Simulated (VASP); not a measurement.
# SiO2 (P1) in VASP: relaxation of cell and atoms with PBEsol

Aim: the relaxation of cell and atoms of SiO2 with PBEsol.

Everything below comes from runs of VASP 6.6.1. Logs are shortened: lines on timing, memory, paths and dates and some standing lists are left out, and cuts for length are marked.

### 1 The cell of the first run

The typed cell holds 12 atoms: a = 4.198 Å, b = 4.182 Å, c = 5.424 Å, α = 88.32°, β = 90.98°, γ = 89.87°.

### 2 Relaxation of cell and atoms, PBEsol

Input file INCAR:

```
SYSTEM = SiO2
ALGO = Normal
EDIFF = 1E-7
EDIFFG = -0.01
ENCUT = 600
GGA = PS
IBRION = 2
ISIF = 3
ISMEAR = -1
LASPH = .TRUE.
LCHARG = .FALSE.
LREAL = .FALSE.
LWAVE = .FALSE.
NELM = 100
NSW = 100
PREC = Accurate
SIGMA = 0.05
```

Input file KPOINTS:

```
k-points
0
G
  4 4 4
  0 0 0
```

Input file POSCAR:

```
SiO2
1.0
    4.1979806241      0.0050526378     -0.0363264680
    0.0050526378      4.1812728450      0.0619685366
   -0.0463983034      0.0791498628      5.4237168434
Si O
4 8
Direct
    0.0337950724     -0.0058187656     -0.0296211591
    0.4869610157      0.4843253668      0.2732164799
   -0.0039148552      0.0558814708      0.4796113515
    0.5110640653      0.5548590789      0.7770768111
    0.3133010480      0.2621000156      0.0286428321
    0.2112056042      0.7374928853      0.2579014284
    0.8412672195      0.1604168779      0.2664337456
    0.6738596599      0.6593187971      0.0010078736
    0.3060688533      0.2901529669      0.4842901869
    0.2170784882      0.8309759589      0.7408912591
    0.7945193468      0.1847632108      0.7784396035
    0.7458750771      0.6902302106      0.5116604080
```

Potentials or basis: VASP PAW PBE potentials, release 64 (Si, O).

Run with:

```
> cat potpaw_PBE.64/Si/POTCAR potpaw_PBE.64/O/POTCAR > POTCAR
> mpirun -np 1 vasp_std > vasp.out
```

OUTCAR:

```text
SYSTEM = SiO2
   EDIFF = 1E-7
   EDIFFG = -0.01
   ENCUT = 600
   GGA = PS
   IBRION = 2
   ISIF = 3
   ISMEAR = -1
   LASPH = .TRUE.
   LREAL = .FALSE.
   NELM = 100
   NSW = 100
   PREC = Accurate

 ion  position               nearest neighbor table
   1  0.034  0.994  0.970-  11 1.62  10 1.64   5 1.66   7 1.96   6 2.00   8 2.07   3 2.67   3 2.79
                             4 2.94   4 3.06
   2  0.487  0.484  0.273-   6 1.57   9 1.59   5 1.79   8 1.82  12 1.90   7 2.01   4 2.70   4 2.76
                             3 2.95   3 2.97
   3  0.996  0.056  0.480-   7 1.38   9 1.63  12 1.86  10 1.90  11 1.93   6 2.04   1 2.67   1 2.79
                             2 2.95   2 2.97
   4  0.511  0.555  0.777-   8 1.46  10 1.69  12 1.84  11 1.95   5 2.00   9 2.13   2 2.70   2 2.76
                             1 2.94   1 3.06
   5  0.313  0.262  0.029-   1 1.66   2 1.79   4 2.00
   6  0.211  0.737  0.258-   2 1.57   1 2.00   3 2.04
   7  0.841  0.160  0.266-   3 1.38   1 1.96   2 2.01
   8  0.674  0.659  0.001-   4 1.46   2 1.82   1 2.07
   9  0.306  0.290  0.484-   2 1.59   3 1.63   4 2.13
  10  0.217  0.831  0.741-   1 1.64   4 1.69   3 1.90
  11  0.795  0.185  0.778-   1 1.62   3 1.93   4 1.95
  12  0.746  0.690  0.512-   4 1.84   3 1.86   2 1.90

  LATTYP: Found a triclinic cell.
 ALAT       =     8.0041096617
 B/A-ratio  =     0.5244981655
 C/A-ratio  =     0.5224484985
 COS(alpha) =     0.0022833987
 COS(beta)  =     0.5037240785
 COS(gamma) =     0.5373392196

  Lattice vectors:

 A1 = (  -4.2494315653,  -4.1071756200,   5.3980747748)
 A2 = (  -4.1979806241,  -0.0050526378,   0.0363264680)
 A3 = (  -0.0050526378,  -4.1812728450,  -0.0619685366)

Analysis of symmetry for initial positions (statically):
=====================================================================
 Subroutine PRICEL returns:
 Original cell was already a primitive cell.

 Routine SETGRP: Setting up the symmetry group for a
 triclinic supercell.

 Subroutine GETGRP returns: Found  1 space group operations
 (whereof  1 operations were pure point group operations)
 out of a pool of  2 trial point group operations.

The static configuration has the point symmetry C_1 .

Analysis of symmetry for dynamics (positions and initial velocities):
=====================================================================
 Subroutine PRICEL returns:
 Original cell was already a primitive cell.

 Routine SETGRP: Setting up the symmetry group for a
 triclinic supercell.

[... 146 lines left out ...]
  Fermi-wavevector in a.u.,A,eV,Ry     =   1.434262  2.710362 27.988642  2.057107
  Thomas-Fermi vector in A             =   2.553690
   LORBIT       =      0    0 simple, 1 ext, 2 COOP (PROOUT), +10 PAW based schemes
   GGA     = PS    functional components
   LHFCALC =     F    Hartree Fock is set to
   AEXX    =    0.0000 exact exchange contribution
   IVDW    =     0    specifies the selected vdW correction
   LEPSILON=     F    determine dielectric tensor
   LRPA    =     F    only Hartree local field effects (RPA)
 conjugate gradient relaxation of ions
 non-spin polarized calculation
  energy-cutoff  :      600.00
  volume of cell :       95.17
 maximum number of plane-waves:      3192
 NGX is ok and might be reduce to    36
   NGX = 17   NGY = 17   NGZ = 21

--------------------------------------- Ionic step        1  -------------------------------------------

 number of electron      63.9999997 magnetization

 Free energy of the ion-electron system (eV)
  ---------------------------------------------------
  ext. energy  EPLUGINS =         0.00000000
  ---------------------------------------------------
  free energy    TOTEN  =       -90.71444948 eV

  energy without entropy =      -90.71444948  energy(sigma->0) =      -90.71444948

------------------------ aborting loop because EDIFF is reached ----------------------------------------

  FORCE on cell =-STRESS in cart. coord.  units (eV):
  Direction    XX          YY          ZZ          XY          YZ          ZX
  --------------------------------------------------------------------------------------
  -------------------------------------------------------------------------------------
  Total       15.6380964     10.8881486     25.7016656     -2.8995897     -5.6273338     13.7165958
  in kB      263.2542461    183.2928547    432.6659982    -48.8121614    -94.7314480    230.9073935
  external PRESSURE =     293.0710330 kB  Pullay stress =       0.0000000 kB
[... 119 lines left out ...]
  FREE ENERGIE OF THE ION-ELECTRON SYSTEM (eV)
  ---------------------------------------------------
  free  energy   TOTEN  =       -93.9640599335 eV

  energy  without entropy=      -93.9640599334  energy(sigma->0) =      -93.96405993

[... ionic steps 4 to 19 ...]

--------------------------------------- Ionic step       20  -------------------------------------------

 number of electron      63.9999996 magnetization

------------------------ aborting loop because EDIFF is reached ----------------------------------------
[... 87 lines left out ...]
--------------------------------------- Ionic step       22  -------------------------------------------

 number of electron      63.9999996 magnetization

 Free energy of the ion-electron system (eV)
  ---------------------------------------------------
  ext. energy  EPLUGINS =         0.00000000
  ---------------------------------------------------
  free energy    TOTEN  =       -98.00114698 eV

  energy without entropy =      -98.00114698  energy(sigma->0) =      -98.00114698

 E-fermi :   9.1008     XC(G=0): -12.4671

 val. band max:        8.0062784273   @ k =   0.0000   0.0000   0.0000
 cond. band min:      13.3459330126   @ k =   0.0000   0.0000   0.0000
 fundamental gap:      5.3396545853
 Fermi energy:         9.1007520241

 k-point     1 :       0.0000    0.0000    0.0000
  band No.  band energies     occupation
      1     -14.4388      2.00000
      2     -11.7601      2.00000
      3     -11.7596      2.00000
      4     -10.8106      2.00000
      5     -10.8101      2.00000
      6     -10.5629      2.00000
[... 997 lines left out ...]
     38      17.9704      0.00000
     39      18.5484      0.00000

 [... further k-points ...]

------------------------ aborting loop because EDIFF is reached ----------------------------------------

  FORCE on cell =-STRESS in cart. coord.  units (eV):
  Direction    XX          YY          ZZ          XY          YZ          ZX
  --------------------------------------------------------------------------------------
  -------------------------------------------------------------------------------------
  Total        0.0091261     -0.0073170      0.0030742      0.0034448      0.0023256      0.0010741
  in kB        0.1550943     -0.1243487      0.0522451      0.0585419      0.0395222      0.0182544
  external PRESSURE =       0.0276636 kB  Pullay stress =       0.0000000 kB
[... 27 lines left out ...]
  FREE ENERGIE OF THE ION-ELECTRON SYSTEM (eV)
  ---------------------------------------------------
  free  energy   TOTEN  =       -98.0011469843 eV

  energy  without entropy=      -98.0011469843  energy(sigma->0) =      -98.00114698

 reached required accuracy - stopping structural energy minimisation
```

OSZICAR:

```text
N       E                     dE             d eps       ncg     rms          rms(c)
DAV:   1     0.392839793167E+03    0.39284E+03   -0.39499E+04  2808   0.179E+03
DAV:   2    -0.814562916857E+02   -0.47430E+03   -0.45991E+03  3553   0.364E+02
DAV:   3    -0.101493139882E+03   -0.20037E+02   -0.19926E+02  3312   0.797E+01
[... 239 lines left out ...]
DAV:   1    -0.980011433040E+02   -0.10568E-04   -0.41856E-03  2808   0.393E-01    0.174E-02
DAV:   2    -0.980011484964E+02   -0.51925E-05   -0.95583E-05  3312   0.576E-02    0.843E-03
DAV:   3    -0.980011473954E+02    0.11010E-05   -0.23494E-06  3312   0.104E-02    0.435E-03
DAV:   4    -0.980011470225E+02    0.37291E-06   -0.11206E-06  3312   0.694E-03    0.119E-03
DAV:   5    -0.980011469843E+02    0.38218E-07   -0.14480E-07  2154   0.346E-03
  22 F= -.98001147E+02 E0= -.98001147E+02  d E =-.142168E-04
```

It took 36 min on 1 thread of Intel Xeon Platinum 8488C (Sapphire Rapids), shared host; peak memory 0.31 GiB.

What came out:

```
Free energy                           : -98.0011 eV
Relaxed volume                        : 7.86 Å³/atom
Relaxed cell                          : a = 4.190 Å, b = 4.194 Å, c = 5.365 Å, α = 90.00°, β = 90.00°, γ = 90.00°
Space group after relaxing (to 0.1 Å) : P4_2/mnm (No. 136)
Pressure after relaxing               : 0.0 GPa
Largest force after relaxing          : 0.007 eV/Å
Band gap on the k mesh                : 5.34 eV
```

Forces in eV/Å, atoms in the order of the input:
```
Si  -0.001  0.004 -0.002
Si  -0.001 -0.003  0.002
Si  -0.004  0.004 -0.001
Si   0.001 -0.004  0.002
O    0.003 -0.003 -0.001
O   -0.004 -0.005 -0.002
O    0.006  0.001  0.003
O   -0.004  0.004  0.001
O    0.004 -0.001 -0.002
O   -0.002 -0.003  0.004
O    0.004  0.002  0.000
O   -0.003  0.003 -0.003
```

Final structure:
```
Si O
1.0
     4.19024   -0.00030   -0.00034
     0.00018    4.19356    0.00048
     0.00054   -0.00094    5.36513
Si O
4 8
Direct
  0.01091 0.99204 0.00581
  0.51093 0.49208 0.25579
  0.01095 0.99205 0.50580
  0.51090 0.49208 0.75578
  0.31632 0.29832 0.00580
  0.20555 0.79833 0.25581
  0.81629 0.18580 0.25578
  0.70554 0.68579 0.00579
  0.31632 0.29830 0.50580
  0.20551 0.79830 0.75577
  0.81632 0.18581 0.75580
  0.70553 0.68581 0.50581
```

Levels at points of the mesh, in eV from the valence-band top:
```csv
k point,band 29,band 30,band 31,band 32,band 33,band 34,band 35,band 36
"(0.00, 0.00, 0.00)",-2.52,-0.88,-0.88,0.00,5.34,6.45,8.20,8.21
"(0.50, 0.00, 0.00)",-1.75,-1.75,-1.07,-1.07,7.48,7.48,8.57,8.57
"(0.00, 0.50, 0.00)",-1.76,-1.76,-1.07,-1.07,7.49,7.49,8.55,8.55
"(0.50, 0.50, 0.00)",-1.75,-1.75,-1.55,-1.55,6.94,6.94,7.18,7.18
"(0.00, 0.00, 0.50)",-1.51,-1.51,-0.80,-0.80,7.25,7.25,9.60,9.60
"(0.50, 0.00, 0.50)",-1.43,-1.43,-1.43,-1.43,8.82,8.82,8.82,8.82
"(0.00, 0.50, 0.50)",-1.44,-1.44,-1.44,-1.44,8.82,8.82,8.82,8.82
"(0.50, 0.50, 0.50)",-1.71,-1.71,-1.71,-1.71,7.89,7.89,7.89,7.89
```

Caveat: the structure was generated, so it needn't be the stable form of SiO2; the PAW data sets were made with another functional, which shifts forces and pressure a little.
